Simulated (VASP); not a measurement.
# K (P-1) in VASP: single point with PBE

Aim: the single point of K with PBE.

Everything below comes from runs of VASP 6.6.1. Logs are shortened: lines on timing, memory, paths and dates and some standing lists are left out, and cuts for length are marked.

## 1. The cell of the first run

The typed cell holds 2 atoms: a = 8.631 Å, b = 8.631 Å, c = 8.631 Å, α = 150.35°, β = 150.35°, γ = 42.42°.

## 2. Single point, PBE

Contents of INCAR:

```
SYSTEM = K
ALGO = Fast
EDIFF = 1E-6
ENCUT = 520
GGA = PE
ISIF = 2
ISMEAR = 0
LASPH = .True.
LCHARG = .False.
LREAL = .False.
LWAVE = .False.
NBANDS = 16
NELM = 80
PREC = Accurate
SIGMA = 0.1
```

Contents of KPOINTS:

```
k-points
0
Gamma
  6 6 6
  0 0 0
```

Contents of POSCAR:

```
K
1.0
   -2.2081090471      2.2081090471      8.0458679461
    2.2081090471     -2.2081090471      8.0458679461
    2.2081090471      2.2081090471     -8.0458679461
K
2
Direct
    0.2438971736      0.7316614037      0.4633944289
    0.4975417459      0.5116891602      0.0040653567
```

Potentials or basis: VASP PAW PBE potentials, release 64 (K_sv).

Run with:

```bash
$ cat potpaw_PBE.64/K_sv/POTCAR > POTCAR
$ mpirun -np 1 vasp_std > vasp.out
```

OUTCAR:

```text
SYSTEM = K
   EDIFF = 1E-6
   ENCUT = 520
   GGA = PE
   ISIF = 2
   ISMEAR = 0
   LASPH = .True.
   LREAL = .False.
   NELM = 80
   PREC = Accurate

 ion  position               nearest neighbor table
   1  0.244  0.732  0.463-
   2  0.498  0.512  0.004-

  LATTYP: Found a body centered tetragonal cell.
 ALAT       =     4.4162180942
 C/A-ratio  =     3.6437819757

  Lattice vectors:

 A1 = (  -2.2081090471,   2.2081090471,   8.0458679461)
 A2 = (   2.2081090471,  -2.2081090471,   8.0458679461)
 A3 = (   2.2081090471,   2.2081090471,  -8.0458679461)

Analysis of symmetry for initial positions (statically):
=====================================================================
 Subroutine PRICEL returns:
 Original cell was already a primitive cell.

 Routine SETGRP: Setting up the symmetry group for a
 body centered tetragonal supercell.

 Subroutine GETGRP returns: Found  2 space group operations
 (whereof  1 operations were pure point group operations)
 out of a pool of 16 trial point group operations.

The static configuration has the point symmetry C_1 .
 The point group associated with its full space group is S_2 .

Analysis of symmetry for dynamics (positions and initial velocities):
=====================================================================
 Subroutine PRICEL returns:
 Original cell was already a primitive cell.

 Routine SETGRP: Setting up the symmetry group for a
 body centered tetragonal supercell.

 Subroutine GETGRP returns: Found  2 space group operations
 (whereof  1 operations were pure point group operations)
 out of a pool of 16 trial point group operations.

The dynamic configuration has the point symmetry C_1 .
 The point group associated with its full space group is S_2 .

 Subroutine INISYM returns: Found  2 space group operations
 (whereof  1 operations are pure point group operations),
 and found     1 'primitive' translations

----------------------------------------------------------------------------------------

                                     Primitive cell

  volume of cell :     156.9184

  direct lattice vectors                    reciprocal lattice vectors
    -2.208109047  2.208109047  8.045867946     0.000000000  0.226438092  0.062143700
[... 78 lines left out ...]
   ISTART =      0    job   : 0-new  1-cont  2-samecut
   ICHARG =      2    charge: 1-file 2-atom 10-const
   ISPIN  =      1    spin polarized calculation?
   LNONCOLLINEAR =      F non collinear calculations
   LSORBIT =      F    spin-orbit coupling
   LASPH  =      T    aspherical Exc in radial PAW
   ENCUT  =  520.0 eV  38.22 Ry    6.18 a.u.  16.05 16.05 16.05*2*pi/ulx,y,z
   NELM   =     80;   NELMIN=  2; NELMDL= -5     # of ELM steps
   EDIFF  = 0.1E-05   stopping-criterion for ELM
   LREAL  =      F    real-space projection
   EDIFFG = 0.1E-04   stopping-criterion for IOM
   NSW    =      0    number of steps for IOM
   IBRION =     -1    ionic relax: 0-MD 1-quasi-New 2-CG
   NFREE  =      0    steps in history (QN), initial steepest desc. (CG)
   ISIF   =      2    stress and relaxation
   ISYM   =      2    0-nonsym 1-usesym 2-fastsym
   POTIM  = 0.5000    time-step for ionic-motion
   TEBEG  =    0.0;   TEEND  =   0.0 temperature during run
   PSTRESS=    0.0 pullay stress
   NELECT =      18.0000    total number of electrons
   NUPDOWN=      -1.0000    fix difference up-down
   EMIN   =  10.00;   EMAX   =-10.00  energy-range for DOS
   EFERMI =   0.00;   METHOD = LEGACY
   ISMEAR =     0;   SIGMA  =   0.10  broadening in eV -4-tet -1-fermi 0-gaus
   EFERMI_NEDOS =   21; number of points for ismear=-14 and -15
   IALGO  =     68    algorithm
   IMIX   =      4    mixing-type and parameters
     AMIX     =   0.40;   BMIX     =  1.00
     AMIX_MAG =   1.60;   BMIX_MAG =  1.00
  volume/ion in A,a.u.               =      78.46       529.47
  Fermi-wavevector in a.u.,A,eV,Ry     =   0.795440  1.503165  8.608754  0.632726
  Thomas-Fermi vector in A             =   1.901769
   LORBIT       =      0    0 simple, 1 ext, 2 COOP (PROOUT), +10 PAW based schemes
   GGA     = PE    functional components
   LHFCALC =     F    Hartree Fock is set to
   AEXX    =    0.0000 exact exchange contribution
   IVDW    =     0    specifies the selected vdW correction
   LEPSILON=     F    determine dielectric tensor
   LRPA    =     F    only Hartree local field effects (RPA)
 non-spin polarized calculation
 RMM-DIIS sequential band-by-band and
 Gauss-broadening in eV      SIGMA  =   0.10
  energy-cutoff  :      520.00
  volume of cell :      156.92
 maximum number of plane-waves:      4246
   NGX = 33   NGY = 33   NGZ = 33

 number of electron      18.0000001 magnetization

 Free energy of the ion-electron system (eV)
  ---------------------------------------------------
  ext. energy  EPLUGINS =         0.00000000
  ---------------------------------------------------
  free energy    TOTEN  =        -1.96441773 eV

  energy without entropy =       -1.95646965  energy(sigma->0) =       -1.96044369

 E-fermi :  -0.2127     XC(G=0):  -5.4907

 val. band max:       -0.2266403394   @ k =   0.5000   0.0000   0.5000
 cond. band min:      -0.1753738797   @ k =   0.3333   0.0000  -0.1667
 fundamental gap:      0.0512664597
 Fermi energy:        -0.2127036461

 k-point     1 :       0.0000    0.0000    0.0000
  band No.  band energies     occupation
      1     -32.5022      2.00000
      2     -32.4986      2.00000
      3     -16.0152      2.00000
      4     -15.9536      2.00000
      5     -15.9515      2.00000
      6     -15.9496      2.00000
[... 433 lines left out ...]
      3     -16.0073      2.00000
      4     -16.0022      2.00000
      5     -15.9823      2.00000
      6     -15.9664      2.00000
[... 8 lines left out ...]
     15       3.6419      0.00000
     16       3.7988      0.00000

 [... further k-points ...]
[... 5 lines left out ...]
  --------------------------------------------------------------------------------------
  -------------------------------------------------------------------------------------
  Total       -0.0453357     -0.0830342     -0.0440364     -0.0003239      0.0121252     -0.0582143
  in kB       -0.4628895     -0.8478001     -0.4496233     -0.0033076      0.1238009     -0.5943827
  external PRESSURE =      -0.5867709 kB  Pullay stress =       0.0000000 kB

 VOLUME and BASIS-vectors are now :
 -----------------------------------------------------------------------------
  energy-cutoff  :      520.00
  volume of cell :      156.92
      direct lattice vectors                 reciprocal lattice vectors
    -2.208109047  2.208109047  8.045867946     0.000000000  0.226438092  0.062143700
     2.208109047 -2.208109047  8.045867946     0.226438092  0.000000000  0.062143700
     2.208109047  2.208109047 -8.045867946     0.226438092  0.226438092  0.000000000

 POSITION                                       TOTAL-FORCE (eV/Angst)
 -----------------------------------------------------------------------------------
      2.10026     -0.05381      4.12081         0.003301      0.000140     -0.026967
      0.04022     -0.02226      8.08743        -0.003301     -0.000140      0.026967
 -----------------------------------------------------------------------------------
    total drift:                               -0.000000     -0.000000      0.000008

  FREE ENERGIE OF THE ION-ELECTRON SYSTEM (eV)
  ---------------------------------------------------
  free  energy   TOTEN  =        -1.9644177329 eV

  energy  without entropy=       -1.9564696516  energy(sigma->0) =       -1.96044369
```

OSZICAR:

```text
N       E                     dE             d eps       ncg     rms          rms(c)
DAV:   1     0.115322237122E+03    0.11532E+03   -0.75962E+03  3584   0.883E+02
DAV:   2     0.669292503775E+01   -0.10863E+03   -0.10627E+03  4344   0.262E+02
DAV:   3    -0.163006985909E+01   -0.83230E+01   -0.82833E+01  6752   0.522E+01
DAV:   4    -0.195718502024E+01   -0.32712E+00   -0.32647E+00  5152   0.858E+00
DAV:   5    -0.196511443314E+01   -0.79294E-02   -0.79275E-02  6056   0.948E-01    0.253E+00
RMM:   6    -0.196439889392E+01    0.71554E-03   -0.23676E-03  4255   0.315E-01    0.159E+00
RMM:   7    -0.196419487821E+01    0.20402E-03   -0.55998E-03  5037   0.443E-01    0.861E-02
RMM:   8    -0.196436225716E+01   -0.16738E-03   -0.96586E-04  5568   0.205E-01    0.342E-02
RMM:   9    -0.196440874358E+01   -0.46486E-04   -0.15786E-04  5656   0.781E-02    0.179E-02
RMM:  10    -0.196441406988E+01   -0.53263E-05   -0.69208E-05  5990   0.369E-02    0.787E-03
RMM:  11    -0.196441590193E+01   -0.18320E-05   -0.13319E-05  5857   0.178E-02    0.536E-03
RMM:  12    -0.196441721218E+01   -0.13102E-05   -0.65591E-06  5104   0.108E-02    0.695E-03
RMM:  13    -0.196441773290E+01   -0.52072E-06   -0.28077E-06  4301   0.724E-03
   1 F= -.19644177E+01 E0= -.19604437E+01  d E =-.794808E-02
```

stdout:

```text
POSCAR found type information on POSCAR K
 POSCAR found :  1 types and       2 ions
 scaLAPACK will be used
 LDA part: xc-table for (Slater+PW92), standard interpolation
 POSCAR, INCAR and KPOINTS ok, starting setup
 FFT: planning ... GRIDC
 FFT: planning ... GRID_SOFT
 FFT: planning ... GRID
 WAVECAR not read
 entering main loop
WARNING in EDDRMM: call to ZHEGV failed, returncode =   6  3     13
WARNING in EDDRMM: call to ZHEGV failed, returncode =   8  4     16
```

Run time: 7.1 min. Hardware: 1 thread of Intel Xeon 6975P-C (Granite Rapids), shared host; peak memory 0.68 GiB.

Results:

- Free energy: -1.9644 eV
- Pressure: -0.1 GPa
- Largest force: 0.027 eV/Å
- Band gap on the k mesh: zero (band 9 reaches 1.09 eV, above the bottom of band 10 at -1.64 eV)

Forces on the atoms (eV/Å):
```
K    0.003  0.000 -0.027
K   -0.003  0.000  0.027
```

Levels at points of the mesh, in eV from the Fermi level:
```
           k point  band 7  band 8  band 9  band 10  band 11  band 12
(0.00, 0.00, 0.00)  -15.74  -15.73   -2.10     0.20     0.38     3.12
(0.50, 0.00, 0.00)  -15.74  -15.73   -0.02     0.15     0.95     1.18
(0.00, 0.50, 0.00)  -15.73  -15.73   -0.03     0.16     0.94     1.21
(0.00, 0.50, 0.50)  -15.74  -15.73   -0.03     0.16     0.95     1.19
(0.50, 0.00, 0.50)  -15.74  -15.73   -0.01     0.15     0.96     1.17
(0.50, 0.50, 0.00)  -15.75  -15.75    1.30     1.33     1.93     1.94
(0.00, 0.00, 0.50)  -15.75  -15.75    1.29     1.34     1.93     1.94
(0.50, 0.50, 0.50)  -15.73  -15.73   -1.47    -1.43     2.34     2.39
```
